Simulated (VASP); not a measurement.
**Si6Cl: single point with PBE**

System: Si6Cl, a slab with vacuum.

```
Si Cl
1.0
     3.86754    0.00000    0.00000
     0.00000    5.46952    0.00000
     0.00000    0.00000   19.22384
Si Cl
6 1
Direct
  0.50000 0.00000 0.20807
  0.00000 0.25000 0.20807
  0.00000 0.50244 0.30629
  0.50000 0.74756 0.30629
  0.50000 0.00986 0.40178
  0.00000 0.24014 0.40178
  0.83333 0.50986 0.47844
```

```yaml
Program: VASP 6.6.1
Task: single point
Functional: PBE
Potentials_or_basis: VASP PAW PBE potentials, release 64 (Si, Cl)
Cutoff: 520 eV
k_mesh: 7 × 5 × 1
Occupations: gaussian, width 0.05 eV
Spin: collinear spin
Starting_moments: "[0.0, 0.0, 0.0, 0.0, 0.0, 0.0, 1.0] μB"
```

```yaml
Largest_force: 1.134 eV/Å
Net_moment: 0.02 μB per cell
Site_moments: Si +0.04, -0.04, +0.01, +0.00, -0.00 (each value once); Cl -0.00 μB
Valence_electrons_inside_the_program's_atomic_spheres: Si 1.62, 1.64, 1.69, 1.68, 1.67, 1.63; Cl 5.10
```

Forces on the atoms (eV/Å):
```
Si  -0.072  0.888  0.133
Si   0.051 -0.556 -0.185
Si   0.118  0.017 -0.761
Si  -0.198  0.072  0.274
Si   0.212 -0.509 -0.120
Si  -0.693  0.604  0.664
Cl   0.583 -0.516 -0.006
```

Levels at points of the mesh, in eV from the Fermi level:
Spin up:
```csv
k point,band 13,band 14,band 15,band 16,band 17,band 18,band 19,band 20
"(0.00, 0.00, 0.00)",-1.30,-0.58,-0.38,0.08,1.06,1.13,2.35,2.89
```
Spin down:
```tsv
k point	band 11	band 12	band 13	band 14	band 15	band 16	band 17	band 18	band 19	band 20
(0.00, 0.00, 0.00)	-2.61	-2.32	-1.29	-0.66	-0.37	0.19	1.03	1.11	2.35	2.90
```

Run time: 21 min on 1 thread of Intel(R) Xeon(R) Platinum 8259CL CPU @ 2.50GHz (Skylake/Cascade Lake), with other jobs on the host, peak memory 0.76 GiB.
